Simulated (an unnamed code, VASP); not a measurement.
Ga2SbN: VASP beside the unnamed code

INCAR

```
ALGO = Normal
EDIFF = 1E-8
ENCUT = 520
GGA = PS
GGA_COMPAT = F
ISIF = 2
ISMEAR = -1
LASPH = T
LCHARG = F
LEFG = T
LREAL = F
LWAVE = F
NBANDS = 26
NELM = 120
PREC = Accurate
SIGMA = 0.15
```

Contents of KPOINTS:

```
k-points
0
Gamma
  12 12 6
```

File POSCAR:

```
Ga2SbN
1.0
    3.1501176101      0.0000000000      0.0000000000
   -1.5750588051      2.7280818752      0.0000000000
    0.0000000000      0.0000000000      8.6258008007
Ga Sb N
2 1 1
Direct
    0.3333333333      0.6666666667      0.1474361364
    0.6666666667      0.3333333333      0.4549011196
    0.6666666667      0.3333333333      0.7695314420
    0.3333333333      0.6666666667      0.3781313020
```

Input for the unnamed code:

```yaml
crystal:
  lattice:
    - [3.1501176101, 0.0, 0.0]
    - [-1.5750588051, 2.7280818752, 0.0]
    - [0.0, 0.0, 8.6258008007]
  atoms:
    - { symbol: Ga, position: [0.3333333333, 0.6666666667, 0.1474361364] }
    - { symbol: Ga, position: [0.6666666667, 0.3333333333, 0.4549011196] }
    - { symbol: Sb, position: [0.6666666667, 0.3333333333, 0.769531442] }
    - { symbol: "N", position: [0.3333333333, 0.6666666667, 0.378131302] }
basis:
  ecutwfc: 420
kpoints:
  mp_grid: { grid: [12, 12, 6] }
hamiltonian:
  xc: pbesol
scf:
  occupations: { method: fermi_dirac, width: 0.15 }
output:
  forces: true
  stress: true
  eigenvalues: true
  efg: {}
checkpoint:
  read: start.run
  write: ck
  compress: false
  write_wavefunctions: false
  write_every: 100000
```

Alike in both runs: task electric field gradients; functional PBEsol; k mesh 12 × 12 × 6; occupations fermi-dirac, width 0.15 eV; no spin polarisation.

```csv
,VASP,unnamed code
version,VASP 6.6.1,unnamed code
potentials or method,"VASP PAW PBE potentials, release 64 (Ga_d, Sb, N), cutoff 520 eV","scalar-relativistic, plane waves, PAW"
valence electrons in the cell,36,46
```

|  | VASP | unnamed code | unnamed code less VASP |
| --- | --- | --- | --- |
| gap on the k mesh at the Fermi level (eV) | none | none | - |
| pressure (GPa) | 0.0 | 0.0 | 0.00 |
| rms of the force components (eV/Å) | 0.011 | 0.000 | -0.0111 |
| size of Vzz on the site where it differs most (V/Å²) | 297.3 | 317.0 | +19.68 |

VASP's potentials were made for PBE, not for PBEsol. Atom by atom the forces differ by 0.011 eV/Å (rms over components). A gap of «none» marks a metal or a gap that the smearing closes. With one functional, cell and mesh, what is left measures potentials, basis and numerics. VASP's potentials hold 36 valence electrons a cell and the unnamed code's 46, so a difference there can come from the potentials and not from the codes.

Neither program's run includes spin-orbit coupling.

Cost of the runs:

|  | VASP | unnamed code |
| --- | --- | --- |
| wall time | not given | 8 s |
| run on | 1 core | 2 threads |
| processor | AMD EPYC 7R43 (Zen 3) | Intel Xeon Platinum 8259CL (Skylake/Cascade Lake) |
| launch command | `mpirun -np 1 vasp_std > vasp.out` | `dft run input.yaml --threads 2 --pin off --max-ram 6144MiB --backend cpu --events-out ev --progress --plain --runs-dir out` |

Each time is that of a single run on a shared host, so it is rough. A time includes anything else that the run computed. The unnamed code was a development build. These times show the scale of the cost.
